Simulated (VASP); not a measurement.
# Au (Fm-3m) in VASP: single point with PBEsol

Aim: the single point of Au with PBEsol.

Everything below comes from runs of VASP 6.6.1. Logs are shortened: lines on timing, memory, paths and dates and some standing lists are left out, and cuts for length are marked.

## (1) The cell of the first run

The structure is cubic, space group Fm-3m (No. 225). Conventional cell: a = 4.080 Å, b = 4.080 Å, c = 4.080 Å, α = 90.00°, β = 90.00°, γ = 90.00°. Within 3.8 Å of Au (site symmetry m-3m) lie 12 Au at 2.88 Å.

## (2) Single point, PBEsol

Input file INCAR:

```
SYSTEM = Au
  ALGO = Normal
  EDIFF = 1E-6
  ENCUT = 500
  GGA = PS
  GGA_COMPAT = .FALSE.
  ISIF = 2
  ISMEAR = 0
  LASPH = .TRUE.
  LCHARG = .FALSE.
  LREAL = .FALSE.
  LWAVE = .FALSE.
  NBANDS = 12
  NELM = 120
  PREC = Accurate
  SIGMA = 0.05
```

Input file KPOINTS:

```
k-points
0
G
  14 14 14
  0 0 0
```

Input file POSCAR:

```
Au
1.0
    0.0000000000      2.0399988786      2.0399988786
    2.0399988786      0.0000000000      2.0399988786
    2.0399988786      2.0399988786      0.0000000000
Au
1
Direct
    0.0000000000      0.0000000000      0.0000000000
```

Potentials or basis: VASP PAW PBE potentials, release 64 (Au).

On the command line:

```
$ cat potpaw_PBE.64/Au/POTCAR > POTCAR
$ mpirun -np 1 vasp_std > vasp.out
```

OUTCAR:

```text
SYSTEM = Au
   EDIFF = 1E-6
   ENCUT = 500
   GGA = PS
   ISIF = 2
   ISMEAR = 0
   LASPH = .TRUE.
   LREAL = .FALSE.
   NELM = 120
   PREC = Accurate

 ion  position               nearest neighbor table
   1  0.000  0.000  0.000-

  LATTYP: Found a face centered cubic cell.
 ALAT       =     4.0799977572

  Lattice vectors:

 A1 = (   0.0000000000,   2.0399988786,   2.0399988786)
 A2 = (   2.0399988786,   0.0000000000,   2.0399988786)
 A3 = (   2.0399988786,   2.0399988786,   0.0000000000)

Analysis of symmetry for initial positions (statically):
=====================================================================
 Subroutine PRICEL returns:
 Original cell was already a primitive cell.

 Routine SETGRP: Setting up the symmetry group for a
 face centered cubic supercell.

 Subroutine GETGRP returns: Found 48 space group operations
 (whereof 48 operations were pure point group operations)
 out of a pool of 48 trial point group operations.

The static configuration has the point symmetry O_h .

Analysis of symmetry for dynamics (positions and initial velocities):
=====================================================================
 Subroutine PRICEL returns:
 Original cell was already a primitive cell.

 Routine SETGRP: Setting up the symmetry group for a
 face centered cubic supercell.

 Subroutine GETGRP returns: Found 48 space group operations
 (whereof 48 operations were pure point group operations)
 out of a pool of 48 trial point group operations.

The dynamic configuration has the point symmetry O_h .

 Subroutine INISYM returns: Found 48 space group operations
 (whereof 48 operations are pure point group operations),
 and found     1 'primitive' translations

----------------------------------------------------------------------------------------

                                     Primitive cell

  volume of cell :      16.9793

  direct lattice vectors                    reciprocal lattice vectors
     0.000000000  2.039998879  2.039998879    -0.245098174  0.245098174  0.245098174
     2.039998879  0.000000000  2.039998879     0.245098174 -0.245098174  0.245098174
     2.039998879  2.039998879  0.000000000     0.245098174  0.245098174 -0.245098174

  length of vectors
     2.884994081  2.884994081  2.884994081     0.424522490  0.424522490  0.424522490

  position of ions in fractional coordinates (direct lattice)
     0.000000000  0.000000000  0.000000000

  ion indices of the primitive-cell ions
   primitive index   ion index
                 1           1

----------------------------------------------------------------------------------------

 KPOINTS: k-points

Automatic generation of k-mesh.
 Grid dimensions read from file:
 generate k-points for:   14   14   14

 Generating k-lattice:

  Cartesian coordinates                     Fractional coordinates (reciprocal lattice)
    -0.017507012  0.017507012  0.017507012     0.071428571  0.000000000  0.000000000
     0.017507012 -0.017507012  0.017507012     0.000000000  0.071428571  0.000000000
     0.017507012  0.017507012 -0.017507012     0.000000000  0.000000000  0.071428571

  Length of vectors
     0.030323035  0.030323035  0.030323035

  Shift w.r.t. Gamma in fractional coordinates (k-lattice)
     0.000000000  0.000000000  0.000000000

 Subroutine IBZKPT returns following result:
 ===========================================

 Found    104 irreducible k-points:

 Following reciprocal coordinates:
            Coordinates               Weight
  0.000000  0.000000  0.000000      1.000000
  0.071429  0.000000  0.000000      8.000000
  0.142857  0.000000  0.000000      8.000000
  0.214286  0.000000  0.000000      8.000000
  0.285714  0.000000  0.000000      8.000000
  0.357143  0.000000  0.000000      8.000000
[... 16 lines left out ...]
  0.214286  0.142857  0.000000     24.000000
  0.285714  0.142857  0.000000     24.000000
 [... further k-points ...]
   k-points           NKPTS =    104   k-points in BZ     NKDIM =    104   number of bands    NBANDS=     12
   number of dos      NEDOS =    301   number of ions     NIONS =      1
   total plane-waves  NPLWV =  13824
   dimension x,y,z NGX =    24 NGY =   24 NGZ =   24
   dimension x,y,z NGXF=    48 NGYF=   48 NGZF=   48
   ions per type =               1
   NGX,Y,Z   is equivalent  to a cutoff of  13.83, 13.83, 13.83 a.u.
   NGXF,Y,Z  is equivalent  to a cutoff of  27.66, 27.66, 27.66 a.u.
 SYSTEM =  Au
   PREC   = accura    normal or accurate (medium, high low for compatibility)
   ISTART =      0    job   : 0-new  1-cont  2-samecut
   ICHARG =      2    charge: 1-file 2-atom 10-const
   ISPIN  =      1    spin polarized calculation?
   LNONCOLLINEAR =      F non collinear calculations
   LSORBIT =      F    spin-orbit coupling
   LASPH  =      T    aspherical Exc in radial PAW
   ENCUT  =  500.0 eV  36.75 Ry    6.06 a.u.   5.26  5.26  5.26*2*pi/ulx,y,z
   NELM   =    120;   NELMIN=  2; NELMDL= -5     # of ELM steps
   EDIFF  = 0.1E-05   stopping-criterion for ELM
   LREAL  =      F    real-space projection
   EDIFFG = 0.1E-04   stopping-criterion for IOM
   NSW    =      0    number of steps for IOM
   IBRION =     -1    ionic relax: 0-MD 1-quasi-New 2-CG
   NFREE  =      0    steps in history (QN), initial steepest desc. (CG)
   ISIF   =      2    stress and relaxation
   ISYM   =      2    0-nonsym 1-usesym 2-fastsym
   POTIM  = 0.5000    time-step for ionic-motion
   TEBEG  =    0.0;   TEEND  =   0.0 temperature during run
   PSTRESS=    0.0 pullay stress
   NELECT =      11.0000    total number of electrons
   NUPDOWN=      -1.0000    fix difference up-down
   EMIN   =  10.00;   EMAX   =-10.00  energy-range for DOS
   EFERMI =   0.00;   METHOD = LEGACY
   ISMEAR =     0;   SIGMA  =   0.05  broadening in eV -4-tet -1-fermi 0-gaus
   EFERMI_NEDOS =   21; number of points for ismear=-14 and -15
   IALGO  =     38    algorithm
   IMIX   =      4    mixing-type and parameters
     AMIX     =   0.40;   BMIX     =  1.00
     AMIX_MAG =   1.60;   BMIX_MAG =  1.00
  volume/ion in A,a.u.               =      16.98       114.58
  Fermi-wavevector in a.u.,A,eV,Ry     =   1.416552  2.676895 27.301710  2.006619
  Thomas-Fermi vector in A             =   2.537874
   LORBIT       =      0    0 simple, 1 ext, 2 COOP (PROOUT), +10 PAW based schemes
   GGA     = PS    functional components
   LHFCALC =     F    Hartree Fock is set to
   AEXX    =    0.0000 exact exchange contribution
   IVDW    =     0    specifies the selected vdW correction
   LEPSILON=     F    determine dielectric tensor
   LRPA    =     F    only Hartree local field effects (RPA)
 non-spin polarized calculation
 Gauss-broadening in eV      SIGMA  =   0.05
  energy-cutoff  :      500.00
  volume of cell :       16.98
 maximum number of plane-waves:       444
 NGX is ok and might be reduce to    24

 number of electron      11.0000000 magnetization

 Free energy of the ion-electron system (eV)
  ---------------------------------------------------
  ext. energy  EPLUGINS =         0.00000000
  ---------------------------------------------------
  free energy    TOTEN  =        -3.92196983 eV

  energy without entropy =       -3.92186514  energy(sigma->0) =       -3.92191748

 E-fermi :   9.2798     XC(G=0): -12.9069

 val. band max:        9.2124139531   @ k =   0.5000   0.2857   0.1429
 cond. band min:       9.3579580176   @ k =   0.5000   0.3571   0.1429
 fundamental gap:      0.1455440645
 Fermi energy:         9.2798083875

 k-point     1 :       0.0000    0.0000    0.0000
  band No.  band energies     occupation
      1      -0.6207      2.00000
      2       4.6397      2.00000
      3       4.6397      2.00000
      4       4.6397      2.00000
      5       6.1800      2.00000
      6       6.1800      2.00000
      7      23.8337      0.00000
      8      27.8506      0.00000
      9      27.8506      0.00000
     10      27.8506      0.00000
     11      32.7288      0.00000
     12      37.4320      0.00000

 k-point     2 :       0.0714    0.0000    0.0000
  band No.  band energies     occupation
      1      -0.4423      2.00000
      2       4.5809      2.00000
      3       4.7009      2.00000
      4       4.7009      2.00000
      5       6.1525      2.00000
      6       6.1525      2.00000
      7      24.0426      0.00000
      8      26.7464      0.00000
      9      28.0639      0.00000
     10      28.0639      0.00000
     11      33.5579      0.00000
     12      35.7121      0.00000

 k-point     3 :       0.1429    0.0000    0.0000
  band No.  band energies     occupation
      1       0.0679      2.00000
      2       4.4508      2.00000
      3       4.8428      2.00000
      4       4.8428      2.00000
      5       6.1168      2.00000
      6       6.1168      2.00000
      7      24.1575      0.00000
      8      24.9740      0.00000
      9      28.6381      0.00000
     10      28.6381      0.00000
     11      32.2897      0.00000
     12      34.5881      0.00000
[... 286 lines left out ...]
 k-point    23 :       0.2143    0.1429    0.0000
  band No.  band energies     occupation
      1       0.8787      2.00000
      2       3.9892      2.00000
      3       5.1609      2.00000
      4       5.2608      2.00000
      5       5.6913      2.00000
      6       6.5068      2.00000
      7      24.0547      0.00000
      8      25.4908      0.00000
      9      26.2970      0.00000
     10      27.4936      0.00000
     11      30.5976      0.00000
     12      33.9287      0.00000

 k-point    24 :       0.2857    0.1429    0.0000
  band No.  band energies     occupation
      1       1.6168      2.00000
      2       3.9048      2.00000
      3       4.9290      2.00000
      4       5.3372      2.00000
      5       6.2098      2.00000
      6       6.7508      2.00000
      7      21.3341      0.00000
      8      25.4341      0.00000
      9      25.7155      0.00000
     10      27.6589      0.00000
     11      30.4508      0.00000
     12      33.7681      0.00000

 [... further k-points ...]
[... 5 lines left out ...]
  --------------------------------------------------------------------------------------
  -------------------------------------------------------------------------------------
  Total        0.0087032      0.0087032      0.0087032      0.0000000      0.0000000     -0.0000000
  in kB        0.8212411      0.8212411      0.8212411      0.0000000      0.0000000     -0.0000000
  external PRESSURE =       0.8212411 kB  Pullay stress =       0.0000000 kB

 VOLUME and BASIS-vectors are now :
 -----------------------------------------------------------------------------
  energy-cutoff  :      500.00
  volume of cell :       16.98
      direct lattice vectors                 reciprocal lattice vectors
     0.000000000  2.039998879  2.039998879    -0.245098174  0.245098174  0.245098174
     2.039998879  0.000000000  2.039998879     0.245098174 -0.245098174  0.245098174
     2.039998879  2.039998879  0.000000000     0.245098174  0.245098174 -0.245098174

 POSITION                                       TOTAL-FORCE (eV/Angst)
 -----------------------------------------------------------------------------------
      0.00000      0.00000      0.00000        -0.000000      0.000000     -0.000000
 -----------------------------------------------------------------------------------
    total drift:                               -0.000000     -0.000000     -0.000000

  FREE ENERGIE OF THE ION-ELECTRON SYSTEM (eV)
  ---------------------------------------------------
  free  energy   TOTEN  =        -3.9219698290 eV

  energy  without entropy=       -3.9218651403  energy(sigma->0) =       -3.92191748
```

It took 18 s on 1 thread of Intel Xeon 8481C, shared host; peak memory 0.15 GiB.

Results:

```yaml
Free_energy: -3.9220 eV
Pressure: 0.1 GPa
Band_gap_on_the_k_mesh: zero (an odd number of electrons rules out a gap without spin polarisation)
```

Caveat: the PAW data sets were made with another functional, which shifts forces and pressure a little; spin-orbit coupling is left out, which moves the levels of the heavy elements.

The gap in the log of VASP goes by the Fermi energy; the results here count the filled bands.